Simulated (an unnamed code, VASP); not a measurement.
**One calculation of TlGaPtC6N6, two programs**

The input INCAR:

```
SYSTEM = TlGaPtC6N6
PREC     = Accurate       ! precision mode
ENCUT    = 700            ! plane-wave cutoff, eV
EDIFF    = 1E-6           ! SCF threshold, eV
ISMEAR   = 0              ! smearing method
SIGMA    = 0.1            ! smearing width, eV
LREAL    = Auto         
LASPH    = .True.         ! aspherical terms in the spheres
NELM     = 120            ! most SCF steps
ALGO     = Normal         ! electronic algorithm
ISIF     = 2              ! what is computed and relaxed
LWAVE    = .False.        ! write WAVECAR
LCHARG   = .False.        ! write CHGCAR
GGA      = PE             ! functional
NBANDS   = 62             ! bands
GGA_COMPAT= .False.
```

Contents of KPOINTS:

```
regular mesh
0
Gamma
  4 4 4
  0 0 0
```

POSCAR

```
TlGaPtC6N6
1.0
    0.0000000000      5.0720000000      5.0720000000
    5.0720000000      0.0000000000      5.0720000000
    5.0720000000      5.0720000000      0.0000000000
Tl Ga Pt C N
1 1 1 6 6
Direct
    0.7500000000      0.7500000000      0.7500000000
    0.5000000000      0.5000000000      0.5000000000
    0.0000000000      0.0000000000      0.0000000000
    0.8110212900      0.1889787100      0.1889787100
    0.1889787100      0.1889787100      0.8110212900
    0.8110212900      0.1889787100      0.8110212900
    0.1889787100      0.8110212900      0.8110212900
    0.8110212900      0.8110212900      0.1889787100
    0.1889787100      0.8110212900      0.1889787100
    0.6956821800      0.3043178200      0.3043178200
    0.3043178200      0.3043178200      0.6956821800
    0.6956821800      0.3043178200      0.6956821800
    0.3043178200      0.6956821800      0.6956821800
    0.6956821800      0.6956821800      0.3043178200
    0.3043178200      0.6956821800      0.3043178200
```

Input for the unnamed code:

```yaml
crystal:
  lattice:
    - [0.0, 5.072, 5.072]
    - [5.072, 0.0, 5.072]
    - [5.072, 5.072, 0.0]
  atoms:
    - { symbol: Tl, position: [0.75, 0.75, 0.75] }
    - { symbol: Ga, position: [0.5, 0.5, 0.5] }
    - { symbol: Pt, position: [0.0, 0.0, 0.0] }
    - { symbol: C, position: [0.81102129, 0.18897871, 0.18897871] }
    - { symbol: C, position: [0.18897871, 0.18897871, 0.81102129] }
    - { symbol: C, position: [0.81102129, 0.18897871, 0.81102129] }
    - { symbol: C, position: [0.18897871, 0.81102129, 0.81102129] }
    - { symbol: C, position: [0.81102129, 0.81102129, 0.18897871] }
    - { symbol: C, position: [0.18897871, 0.81102129, 0.18897871] }
    - { symbol: "N", position: [0.69568218, 0.30431782, 0.30431782] }
    - { symbol: "N", position: [0.30431782, 0.30431782, 0.69568218] }
    - { symbol: "N", position: [0.69568218, 0.30431782, 0.69568218] }
    - { symbol: "N", position: [0.30431782, 0.69568218, 0.69568218] }
    - { symbol: "N", position: [0.69568218, 0.69568218, 0.30431782] }
    - { symbol: "N", position: [0.30431782, 0.69568218, 0.30431782] }
basis:
  ecutwfc: 420
kpoints:
  mp_grid: { grid: [4, 4, 4] }
hamiltonian:
  xc: pbe
scf:
  occupations: { method: gaussian, width: 0.1 }
  lower_state_search: "off"
output:
  forces: true
  stress: true
  eigenvalues: true
```

Alike in both runs: task single point; functional PBE; k mesh 4 × 4 × 4; occupations gaussian, width 0.1 eV; no spin polarisation.

|  | VASP | unnamed code |
| --- | --- | --- |
| version | VASP 6.6.1 | unnamed code |
| potentials or method | VASP PAW PBE potentials, release 64 (Tl_d, Ga_d, Pt_sv_GW, C, N) | scalar-relativistic, plane waves, PAW |
| plane-wave cutoff (eV) | 700 | 420 |
| valence electrons in the cell | 98 | 98 |

The unnamed code gave:

- gap on the k mesh at the Fermi level (eV): none
- pressure (GPa): 9.0
- rms of the force components (eV/Å): 0.860

Problem. What did VASP give for the same quantities?

Solution. gap on the k mesh at the Fermi level (eV): none; pressure (GPa): 9.3; rms of the force components (eV/Å): 0.732.

Atom by atom the forces differ by 0.175 eV/Å (rms over components). A gap of «none» marks a metal or a gap that the smearing closes.

Neither program's run includes spin-orbit coupling. Noted on VASP's run: the standard files for N, O and F lose accuracy on very short bonds.

Run times:

- unnamed code: 12 s of wall time on 1 thread of an Arm Neoverse V2, started by `dft run input.yaml --threads 1 --pin off --max-ram 2560MiB --backend cpu --events-out ev --progress --plain --runs-dir out`.

Each time is that of a single run on a host shared with other jobs, which can slow it. A time includes anything else that the run computed. The unnamed code was a development build.
